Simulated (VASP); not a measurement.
The system is BP.

```
CELL_PARAMETERS angstrom
5.26405 0.00000 0.00000
-2.63202 4.55880 0.00000
0.00000 0.00000 8.93339
ATOMIC_POSITIONS crystal
B 0.80000 0.40000 0.08333
B 0.60000 0.40000 0.41667
B 0.40000 0.80000 0.25000
B 0.60000 0.20000 0.75000
B 0.20000 0.60000 0.58333
B 0.40000 0.60000 0.91667
P 0.60000 0.20000 0.25000
P 0.20000 0.60000 0.08333
P 0.40000 0.60000 0.41667
P 0.80000 0.40000 0.58333
P 0.60000 0.40000 0.91667
P 0.40000 0.80000 0.75000
```

The cell was generated, and may not be a known phase.

| Quantity | Value |
| --- | --- |
| Program | VASP 6.6.1 |
| Task | relaxation of cell and atoms |
| Functional | PBE |
| Potentials or basis | VASP PAW PBE potentials, release 64 (B, P) |
| Cutoff | 600 eV |
| k mesh | 6 × 6 × 2 |
| Occupations | gaussian, width 0.1 eV |
| Spin | no spin polarisation |

At the start: pressure 8.1 GPa; volume 17.87 Å³/atom.

Task: How do energy, volume and symmetry change on relaxing?

Result: Over 24 steps the energy falls by 124.5 meV/atom and the volume is 18.00 Å³/atom (+0.8 %); space group P6_122 (No. 178, to 0.1 Å) before and after.

Step by step:
| step | energy change (eV) | largest force (eV/Å) | pressure (GPa) | volume (Å³) |
| --- | --- | --- | --- | --- |
| 1 | 0.0000 | 0.0713 | 8.08 | 214.38 |
| 2 | -0.7257 | 0.9236 | -6.20 | 242.74 |
| 3 | -0.9918 | 0.7950 | -2.18 | 232.46 |
| 4 | -1.2768 | 0.2019 | -2.84 | 228.81 |
| 5 | -1.2888 | 0.3938 | -2.99 | 227.91 |
| 6 | -1.4002 | 0.1948 | 1.12 | 214.95 |
| 7 | -1.4110 | 0.0674 | 0.12 | 217.78 |
| 8 | -1.4110 | 0.0587 | 0.05 | 217.98 |
| 9 | -1.4127 | 0.0638 | -0.05 | 218.06 |
| 10 | -1.4153 | 0.0779 | -0.35 | 218.29 |
| 11 | -1.4160 | 0.0730 | -0.33 | 218.22 |
| 12 | -1.4178 | 0.0589 | -0.28 | 218.03 |
| 13 | -1.4212 | 0.0683 | -0.18 | 217.65 |
| 14 | -1.4262 | 0.1197 | 0.03 | 216.89 |
| 15 | -1.4296 | 0.2209 | 0.42 | 215.36 |
| 16 | -1.4310 | 0.2130 | 0.45 | 215.27 |
| 17 | -1.4349 | 0.1889 | 0.52 | 214.99 |
| 18 | -1.4412 | 0.1388 | 0.65 | 214.44 |
| 19 | -1.4475 | 0.0312 | 0.89 | 213.34 |
| 20 | -1.4578 | 0.0414 | 0.60 | 213.95 |
| 21 | -1.4766 | 0.0643 | -0.32 | 215.81 |
| 22 | -1.4785 | 0.0790 | -0.78 | 216.71 |
| 23 | -1.4905 | 0.0553 | -0.47 | 216.35 |
| 24 | -1.4942 | 0.0323 | -0.22 | 216.01 |

Final structure:
```xyz
12
Lattice="5.0605 0.0000 0.0000 -2.5302 4.3825 0.0000 0.0000 0.0000 9.7399" Properties=species:S:1:pos:R:3 pbc="T T T"
B     3.2102    1.8534    0.8117
B     1.8503    1.8534    4.0583
B     0.0000    3.7068    2.4350
B     2.5302    0.6757    7.3049
B    -0.6799    2.5291    5.6816
B     0.6799    2.5291    8.9283
P     2.5302    1.1581    2.4350
P    -0.2622    2.7703    0.8117
P     0.2622    2.7703    4.0583
P     2.7924    1.6122    5.6816
P     2.2681    1.6122    8.9283
P     0.0000    3.2244    7.3049
```

Timing: the PBE cell relaxation behind this (12 atoms in its input) needed 32 min of wall time on one MPI rank of Intel Xeon Platinum 8259CL (Skylake/Cascade Lake). The command was `mpirun -np 1 vasp_std > vasp.out`. The host was shared, so the time is rough.
